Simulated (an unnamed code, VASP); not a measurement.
Sn in VASP and in the unnamed code

```xyz
2
Lattice="0.0000 3.2708 3.0091 3.2708 0.0000 3.0091 3.2708 3.2708 0.0000" Properties=species:S:1:pos:R:3 pbc="T T T"
Sn    3.2708    3.2708    3.0091
Sn    4.9062    4.9062    4.5137
```

Change from the starting cell: strain +0.000 along x and y, -0.080 along z, atoms carried along.

Alike in both runs: task single point; functional PBEsol; k mesh 16 × 16 × 16; occupations gaussian, width 0.15 eV; no spin polarisation.

|  | VASP | unnamed code |
| --- | --- | --- |
| version | VASP 6.6.1 | unnamed code |
| potentials or method | VASP PAW PBE potentials, release 64 (Sn_d) | scalar-relativistic, plane waves, PAW |
| plane-wave cutoff (eV) | 520 | 420 |
| valence electrons in the cell | 28 | 28 |

|  | VASP | unnamed code | unnamed code less VASP |
| --- | --- | --- | --- |
| gap on the k mesh at the Fermi level (eV) | none | none | - |
| pressure (GPa) | 4.0 | 4.1 | +0.07 |
| traceless stress, the component that is largest in VASP (GPa) | 1.37 | 1.37 | -0.003 |

VASP's potentials were made for PBE, not for PBEsol. A gap of «none» marks a metal or a gap that the smearing closes.

How long it took:

- unnamed code: 6.7 s of wall time on 2 threads of an Intel Xeon 6975P-C (Granite Rapids), started by `dft run input.yaml --threads 2 --pin off --max-ram 5120MiB --backend cpu --events-out ev --progress --plain --runs-dir out`.

Each time is that of a single run on a host shared with other jobs, which can slow it. A time includes anything else that the run computed. The unnamed code was a development build. These times show the scale of the cost.
